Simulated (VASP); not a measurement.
# SrVO3 (Pm-3m) in VASP: a series of runs, part 2 of 3

VASP 6.6.1. Earlier steps stand in the parts before.

## (3) Single point, PBE (11.25 Å³/atom)

This run uses another cell than the first one, of 11.25 Å³/atom.

The input, INCAR:

```
SYSTEM = SrVO3
  PREC = Accurate
  ENCUT = 520
  EDIFF = 1E-6
  ISMEAR = 0
  SIGMA = 0.05
  LREAL = .FALSE.
  LASPH = .TRUE.
  NELM = 80
  ALGO = Normal
  ISIF = 2
  LWAVE = .FALSE.
  LCHARG = .FALSE.
  GGA = PE
  NBANDS = 28
```

The input, KPOINTS:

```
regular mesh
0
G
  8 8 8
  0 0 0
```

The input, POSCAR:

```
SrVO3
1.0
    3.8319541596      0.0000000000      0.0000000000
    0.0000000000      3.8319541596      0.0000000000
    0.0000000000      0.0000000000      3.8319541596
Sr V O
1 1 3
Direct
    0.5000000000      0.5000000000      0.5000000000
    0.0000000000      0.0000000000      0.0000000000
    0.5000000000      0.0000000000      0.0000000000
    0.0000000000      0.5000000000      0.0000000000
    0.0000000000      0.0000000000      0.5000000000
```

Potentials or basis: VASP PAW PBE potentials, release 64 (Sr_sv, V_sv, O).

The run is started by

```
$ cat potpaw_PBE.64/Sr_sv/POTCAR potpaw_PBE.64/V_sv/POTCAR potpaw_PBE.64/O/POTCAR > POTCAR
$ mpirun -np 1 vasp_std > vasp.out
```

OUTCAR:

```text
SYSTEM = SrVO3
   PREC = Accurate
   ENCUT = 520
   EDIFF = 1E-6
   ISMEAR = 0
   LREAL = .FALSE.
   LASPH = .TRUE.
   NELM = 80
   ISIF = 2
   GGA = PE

 ion  position               nearest neighbor table
   1  0.500  0.500  0.500-   3 2.71   4 2.71   5 2.71   3 2.71   4 2.71   3 2.71   5 2.71   3 2.71
                             4 2.71   5 2.71   4 2.71   5 2.71   2 3.32   2 3.32   2 3.32   2 3.32
   2  0.000  0.000  0.000-   3 1.92   4 1.92   5 1.92   5 1.92   4 1.92   3 1.92   1 3.32   1 3.32
                             1 3.32   1 3.32   1 3.32   1 3.32   1 3.32   1 3.32
   3  0.500  0.000  0.000-   2 1.92   2 1.92   1 2.71   1 2.71   1 2.71   1 2.71
   4  0.000  0.500  0.000-   2 1.92   2 1.92   1 2.71   1 2.71   1 2.71   1 2.71
   5  0.000  0.000  0.500-   2 1.92   2 1.92   1 2.71   1 2.71   1 2.71   1 2.71

  LATTYP: Found a simple cubic cell.
 ALAT       =     3.8319541596

  Lattice vectors:

 A1 = (   3.8319541596,   0.0000000000,   0.0000000000)
 A2 = (   0.0000000000,   3.8319541596,   0.0000000000)
 A3 = (   0.0000000000,   0.0000000000,   3.8319541596)

Analysis of symmetry for initial positions (statically):
=====================================================================
 Subroutine PRICEL returns:
 Original cell was already a primitive cell.

 Routine SETGRP: Setting up the symmetry group for a
 simple cubic supercell.

 Subroutine GETGRP returns: Found 48 space group operations
 (whereof 48 operations were pure point group operations)
 out of a pool of 48 trial point group operations.

The static configuration has the point symmetry O_h .

Analysis of symmetry for dynamics (positions and initial velocities):
=====================================================================
 Subroutine PRICEL returns:
 Original cell was already a primitive cell.

 Routine SETGRP: Setting up the symmetry group for a
 simple cubic supercell.

 Subroutine GETGRP returns: Found 48 space group operations
 (whereof 48 operations were pure point group operations)
 out of a pool of 48 trial point group operations.

The dynamic configuration has the point symmetry O_h .

 Subroutine INISYM returns: Found 48 space group operations
 (whereof 48 operations are pure point group operations),
 and found     1 'primitive' translations

----------------------------------------------------------------------------------------

                                     Primitive cell

  volume of cell :      56.2679

  direct lattice vectors                    reciprocal lattice vectors
     3.831954160  0.000000000  0.000000000     0.260963456  0.000000000  0.000000000
     0.000000000  3.831954160  0.000000000     0.000000000  0.260963456  0.000000000
     0.000000000  0.000000000  3.831954160     0.000000000  0.000000000  0.260963456

  length of vectors
     3.831954160  3.831954160  3.831954160     0.260963456  0.260963456  0.260963456

  position of ions in fractional coordinates (direct lattice)
     0.500000000  0.500000000  0.500000000
     0.000000000  0.000000000  0.000000000
     0.500000000  0.000000000  0.000000000
     0.000000000  0.500000000  0.000000000
     0.000000000  0.000000000  0.500000000

  ion indices of the primitive-cell ions
   primitive index   ion index
[... 29 lines left out ...]

 Found     35 irreducible k-points:

 Following reciprocal coordinates:
            Coordinates               Weight
  0.000000  0.000000  0.000000      1.000000
  0.125000  0.000000  0.000000      6.000000
  0.250000  0.000000  0.000000      6.000000
  0.375000  0.000000  0.000000      6.000000
  0.500000  0.000000  0.000000      3.000000
  0.125000  0.125000  0.000000     12.000000
[... 16 lines left out ...]
  0.375000  0.375000  0.125000     24.000000
  0.500000  0.375000  0.125000     24.000000
 [... further k-points ...]
   k-points           NKPTS =     35   k-points in BZ     NKDIM =     35   number of bands    NBANDS=     28
   number of dos      NEDOS =    301   number of ions     NIONS =      5
   total plane-waves  NPLWV =  21952
   dimension x,y,z NGX =    28 NGY =   28 NGZ =   28
   dimension x,y,z NGXF=    56 NGYF=   56 NGZF=   56
   ions per type =               1   1   3
   NGX,Y,Z   is equivalent  to a cutoff of  12.15, 12.15, 12.15 a.u.
   NGXF,Y,Z  is equivalent  to a cutoff of  24.30, 24.30, 24.30 a.u.
 SYSTEM =  SrVO3
   PREC   = accura    normal or accurate (medium, high low for compatibility)
   ISTART =      0    job   : 0-new  1-cont  2-samecut
   ICHARG =      2    charge: 1-file 2-atom 10-const
   ISPIN  =      1    spin polarized calculation?
   LNONCOLLINEAR =      F non collinear calculations
   LSORBIT =      F    spin-orbit coupling
   LASPH  =      T    aspherical Exc in radial PAW
   ENCUT  =  520.0 eV  38.22 Ry    6.18 a.u.   7.12  7.12  7.12*2*pi/ulx,y,z
   NELM   =     80;   NELMIN=  2; NELMDL= -5     # of ELM steps
   EDIFF  = 0.1E-05   stopping-criterion for ELM
   LREAL  =      F    real-space projection
   EDIFFG = 0.1E-04   stopping-criterion for IOM
   NSW    =      0    number of steps for IOM
   IBRION =     -1    ionic relax: 0-MD 1-quasi-New 2-CG
   NFREE  =      0    steps in history (QN), initial steepest desc. (CG)
   ISIF   =      2    stress and relaxation
   ISYM   =      2    0-nonsym 1-usesym 2-fastsym
   POTIM  = 0.5000    time-step for ionic-motion
   TEBEG  =    0.0;   TEEND  =   0.0 temperature during run
   PSTRESS=    0.0 pullay stress
   NELECT =      41.0000    total number of electrons
   NUPDOWN=      -1.0000    fix difference up-down
   EMIN   =  10.00;   EMAX   =-10.00  energy-range for DOS
   EFERMI =   0.00;   METHOD = LEGACY
   ISMEAR =     0;   SIGMA  =   0.05  broadening in eV -4-tet -1-fermi 0-gaus
   EFERMI_NEDOS =   21; number of points for ismear=-14 and -15
   IALGO  =     38    algorithm
   IMIX   =      4    mixing-type and parameters
     AMIX     =   0.40;   BMIX     =  1.00
     AMIX_MAG =   1.60;   BMIX_MAG =  1.00
  volume/ion in A,a.u.               =      11.25        75.94
  Fermi-wavevector in a.u.,A,eV,Ry     =   1.473157  2.783864 29.527264  2.170193
  Thomas-Fermi vector in A             =   2.588085
   LORBIT       =      0    0 simple, 1 ext, 2 COOP (PROOUT), +10 PAW based schemes
   GGA     = PE    functional components
   LHFCALC =     F    Hartree Fock is set to
   AEXX    =    0.0000 exact exchange contribution
   IVDW    =     0    specifies the selected vdW correction
   LEPSILON=     F    determine dielectric tensor
   LRPA    =     F    only Hartree local field effects (RPA)
 non-spin polarized calculation
 Gauss-broadening in eV      SIGMA  =   0.05
  energy-cutoff  :      520.00
  volume of cell :       56.27
 maximum number of plane-waves:      1568
   NGX = 15   NGY = 15   NGZ = 15

 number of electron      40.9999978 magnetization

 Free energy of the ion-electron system (eV)
  ---------------------------------------------------
  ext. energy  EPLUGINS =         0.00000000
  ---------------------------------------------------
  free energy    TOTEN  =       -39.25499163 eV

  energy without entropy =      -39.24995008  energy(sigma->0) =      -39.25247086

 E-fermi :   6.5404     XC(G=0): -11.6130

 val. band max:        6.4836497584   @ k =   0.2500   0.2500   0.0000
 cond. band min:       6.5475568681   @ k =   0.2500   0.0000   0.0000
 fundamental gap:      0.0639071097
 Fermi energy:         6.5403620703

 k-point     1 :       0.0000    0.0000    0.0000
  band No.  band energies     occupation
      1     -59.4712      2.00000
      2     -33.3105      2.00000
      3     -33.3105      2.00000
      4     -33.3105      2.00000
      5     -28.1779      2.00000
      6     -13.4361      2.00000
[... 733 lines left out ...]
     27      12.9164      0.00000
     28      13.4950      0.00000

 [... further k-points ...]

------------------------ aborting loop because EDIFF is reached ----------------------------------------

  FORCE on cell =-STRESS in cart. coord.  units (eV):
  Direction    XX          YY          ZZ          XY          YZ          ZX
  --------------------------------------------------------------------------------------
  -------------------------------------------------------------------------------------
  Total        1.6700558      1.6700558      1.6700558      0.0000000     -0.0000000      0.0000000
  in kB       47.5532993     47.5532993     47.5532993      0.0000000     -0.0000000      0.0000000
  external PRESSURE =      47.5532993 kB  Pullay stress =       0.0000000 kB

 VOLUME and BASIS-vectors are now :
 -----------------------------------------------------------------------------
  energy-cutoff  :      520.00
  volume of cell :       56.27
      direct lattice vectors                 reciprocal lattice vectors
     3.831954160  0.000000000  0.000000000     0.260963456  0.000000000  0.000000000
     0.000000000  3.831954160  0.000000000     0.000000000  0.260963456  0.000000000
     0.000000000  0.000000000  3.831954160     0.000000000  0.000000000  0.260963456

 POSITION                                       TOTAL-FORCE (eV/Angst)
 -----------------------------------------------------------------------------------
      1.91598      1.91598      1.91598         0.000000      0.000000      0.000000
      0.00000      0.00000      0.00000         0.000000      0.000000      0.000000
      1.91598      0.00000      0.00000         0.000000      0.000000      0.000000
      0.00000      1.91598      0.00000         0.000000      0.000000      0.000000
      0.00000      0.00000      1.91598         0.000000      0.000000      0.000000
 -----------------------------------------------------------------------------------
    total drift:                               -0.000000      0.000000     -0.000000

  FREE ENERGIE OF THE ION-ELECTRON SYSTEM (eV)
  ---------------------------------------------------
  free  energy   TOTEN  =       -39.2549916326 eV

  energy  without entropy=      -39.2499500824  energy(sigma->0) =      -39.25247086
```

It took 40 s on 1 thread of Intel Xeon Platinum 8488C (Sapphire Rapids), shared host; peak memory 0.19 GiB.

What came out:

```
Free energy            : -39.2550 eV
Pressure               : 4.8 GPa
Band gap on the k mesh : zero (an odd number of electrons rules out a gap without spin polarisation)
```

Levels at points of the mesh, in eV from the Fermi level:
```
           k point  band 17  band 18  band 19  band 20  band 21  band 22  band 23  band 24
(0.00, 0.00, 0.00)    -3.44    -2.59    -2.59    -2.59    -1.12    -1.12    -1.12     1.15
(0.50, 0.00, 0.00)    -4.76    -4.32    -3.04    -3.04    -0.99     0.83     0.83     1.17
(0.50, 0.50, 0.00)    -4.29    -3.81    -3.81    -2.31     0.81     0.81     1.17     2.20
(0.50, 0.50, 0.50)    -6.11    -2.21    -2.21    -2.21     1.40     1.40     1.40     5.07
```

Caveat: the cell stands under pressure; an odd number of electrons without spin polarisation forces a metal; a magnetic or distorted state may lie lower; the run has no spin polarisation; semilocal functionals often make such compounds metallic where correlation or magnetic order opens a gap, which also shifts bond lengths.

[end of part 2 of 3]
